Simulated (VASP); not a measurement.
YN, 2 atoms in the cell. It takes space group Fm-3m (No. 225, cubic). Conventional cell: a = 4.646 Å, b = 4.646 Å, c = 4.646 Å, α = 90.00°, β = 90.00°, γ = 90.00°. Y (site symmetry m-3m) has 6 N at 2.32 Å within 3.1 Å. N (site symmetry m-3m) has 6 Y at 2.32 Å within 3.1 Å. 

```yaml
Program: VASP 6.6.1
Task: single point
Functional: PBEsol
Potentials_or_basis: VASP PAW PBE potentials, release 64 (Y_sv, N)
Cutoff: 600 eV
k_mesh: 9 × 9 × 9
Occupations: fermi-dirac, width 0.05 eV
Spin: no spin polarisation
Dipole_correction: no
Further_INCAR_settings: ALGO = Normal; EDIFF = 1e-06; NBANDS = 15
```

Potentials or basis: VASP PAW PBE potentials, release 64 (Y_sv, N).

The run is started by

```bash
$ cat potpaw_PBE.64/Y_sv/POTCAR potpaw_PBE.64/N/POTCAR > POTCAR
$ mpirun -np 1 vasp_std > vasp.out
```

Hardware: 1 thread of Intel(R) Xeon(R) Platinum 8488C (Sapphire Rapids) (shared host).

**Question.** Estimate the wall time of this run.

**Answer.** Run time: 28 s on 1 thread of Intel(R) Xeon(R) Platinum 8488C (Sapphire Rapids), on a shared host, peak memory 0.18 GiB. Counts: scf iterations 13, k points 35.
